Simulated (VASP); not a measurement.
# Al2RhI4: single point with PBE

Crystal: Al2RhI4.

```
Al Rh I
1.0
     5.74478    0.00000    0.00000
    -2.87239    4.97513    0.00000
     0.00000    0.00000    7.65450
Al Rh I
2 1 4
Direct
  0.00000 0.00000 0.81963
  0.00000 0.00000 0.18037
  0.00000 0.00000 0.50000
  0.33333 0.66667 0.25369
  0.33333 0.66667 0.74631
  0.66667 0.33333 0.74631
  0.66667 0.33333 0.25369
```

The cell was built from a structure type or drawn by symmetry, and may not be a known phase.

```
Program                : VASP 6.6.1
Task                   : single point
Functional             : PBE
Potentials or basis    : VASP PAW PBE potentials, release 64 (Al, Rh_pv, I)
Cutoff                 : 500 eV
k mesh                 : 4 × 4 × 2
Occupations            : gaussian, width 0.2 eV
Spin                   : collinear spin, ferromagnetic start
Starting moments       : [0.0, 0.0, 1.0, 0.0, 0.0, 0.0, 0.0] μB
Dipole correction      : no
Further INCAR settings : ALGO = Normal; EDIFF = 1e-06; NBANDS = 38
```

```json
{"Pressure": "0.0 GPa", "Largest force": "0.067 eV/Å", "Net moment": "0.00 μB per cell", "Valence electrons inside the program's atomic spheres": "Al 0.72; Rh 13.70; I 4.23"}
```

Forces in eV/Å, atoms in the order of the input:
```
Al   0.000  0.000 -0.067
Al   0.000  0.000  0.067
Rh   0.000  0.000  0.000
I    0.000  0.000  0.017
I    0.000  0.000 -0.017
I    0.000  0.000 -0.017
I    0.000  0.000  0.017
```

Stress tensor (GPa, compression positive):
```
-0.16  0.00  0.00
 0.00 -0.16  0.00
 0.00  0.00  0.18
```

Levels at points of the mesh, in eV from the Fermi level:
Spin up:
```tsv
k point	band 21	band 22	band 23	band 24	band 25	band 26	band 27	band 28	band 29	band 30
(0.00, 0.00, 0.00)	-1.41	-0.40	-0.40	-0.25	-0.25	0.11	0.69	3.06	3.06	4.73
(0.50, 0.00, 0.00)	-0.49	-0.46	-0.39	-0.28	-0.14	0.12	0.55	1.89	2.24	3.42
(0.00, 0.00, 0.50)	-1.13	-0.48	-0.48	-0.37	-0.37	-0.29	0.90	3.31	3.31	3.36
(0.50, 0.00, 0.50)	-0.98	-0.68	-0.35	-0.32	0.24	0.55	0.89	2.13	2.22	2.88
```
Spin down:
```tsv
k point	band 22	band 23	band 24	band 25	band 26	band 27	band 28	band 29
(0.00, 0.00, 0.00)	-0.40	-0.40	-0.25	-0.25	0.11	0.69	3.06	3.06
(0.50, 0.00, 0.00)	-0.46	-0.39	-0.28	-0.14	0.12	0.55	1.89	2.24
(0.00, 0.00, 0.50)	-0.48	-0.48	-0.37	-0.37	-0.29	0.90	3.31	3.31
(0.50, 0.00, 0.50)	-0.68	-0.35	-0.32	0.24	0.55	0.89	2.13	2.22
```

It took 75 s on 1 thread of Intel(R) Xeon(R) 6975P-C (Granite Rapids), with other jobs on the host, peak memory 0.43 GiB.

Caveat: the k points lie up to 0.41 Å⁻¹ apart; spin-orbit coupling is left out, which moves the levels of the heavy elements.
